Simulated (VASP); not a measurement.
Set up this calculation in VASP 6.6.1, as the native input.

```
Task                   : single point
Functional             : PBE
Dispersion             : D3(BJ)
Potentials or basis    : VASP PAW PBE potentials, release 64 (Zn, Ir, O)
Cutoff                 : 520 eV
k mesh                 : 8 × 8 × 8
Occupations            : gaussian, width 0.02 eV
Spin                   : no spin polarisation
Dipole correction      : no
Further INCAR settings : ALGO = Normal; EDIFF = 1e-07; NBANDS = 67
```

The structure of ZnIr2O4 lies in POSCAR:

```
ZnIr2O4
1.0
    0.0000000000      4.3345378738      4.3345378738
    4.3345378738      0.0000000000      4.3345378738
    4.3345378738      4.3345378738      0.0000000000
Zn Ir O
2 4 8
Direct
    0.7500000000      0.7500000000      0.7500000000
    0.5000000000      0.5000000000      0.5000000000
    0.1250000000      0.1250000000      0.6250000000
    0.1250000000      0.6250000000      0.1250000000
    0.6250000000      0.1250000000      0.1250000000
    0.1250000000      0.1250000000      0.1250000000
    0.3641107380      0.3641107380      0.9076677860
    0.3641107380      0.9076677860      0.3641107380
    0.9076677860      0.3641107380      0.3641107380
    0.3641107380      0.3641107380      0.3641107380
    0.8858892620      0.8858892620      0.3423322140
    0.8858892620      0.3423322140      0.8858892620
    0.3423322140      0.8858892620      0.8858892620
    0.8858892620      0.8858892620      0.8858892620
```

The input as run:

INCAR

```
SYSTEM = ZnIr2O4
PREC = Accurate ; ENCUT = 520
EDIFF = 1E-7 ; ISMEAR = 0
SIGMA = 0.02 ; LREAL = .FALSE.
LASPH = .TRUE. ; NELM = 100
ALGO = Normal ; ISIF = 2
LWAVE = .FALSE. ; LCHARG = .TRUE.
GGA = PE ; IVDW = 12
LELF = .TRUE. ; LVHAR = .TRUE.
NBANDS = 67
```

KPOINTS

```
Automatic mesh
0
G
  8 8 8
  0 0 0
```

Potentials or basis: VASP PAW PBE potentials, release 64 (Zn, Ir, O).

The run is started by

```bash
$ cat potpaw_PBE.64/Zn/POTCAR potpaw_PBE.64/Ir/POTCAR potpaw_PBE.64/O/POTCAR > POTCAR
$ mpirun -np 1 vasp_std > vasp.out
```

It gave:

| Property | Result |
| --- | --- |
| Pressure | 1.6 GPa |
| Largest force | 0.089 eV/Å |
| Band gap on the k mesh | 0.58 eV (least direct gap 0.66 eV) |
| Dispersion energy per atom | -0.259 eV |

Caveat: spin-orbit coupling is left out, which moves the levels of the heavy elements.

Wall time 9 min on 1 thread of Intel(R) Xeon(R) Platinum 8259CL CPU @ 2.50GHz (Skylake/Cascade Lake) (shared host), peak memory 0.49 GiB.
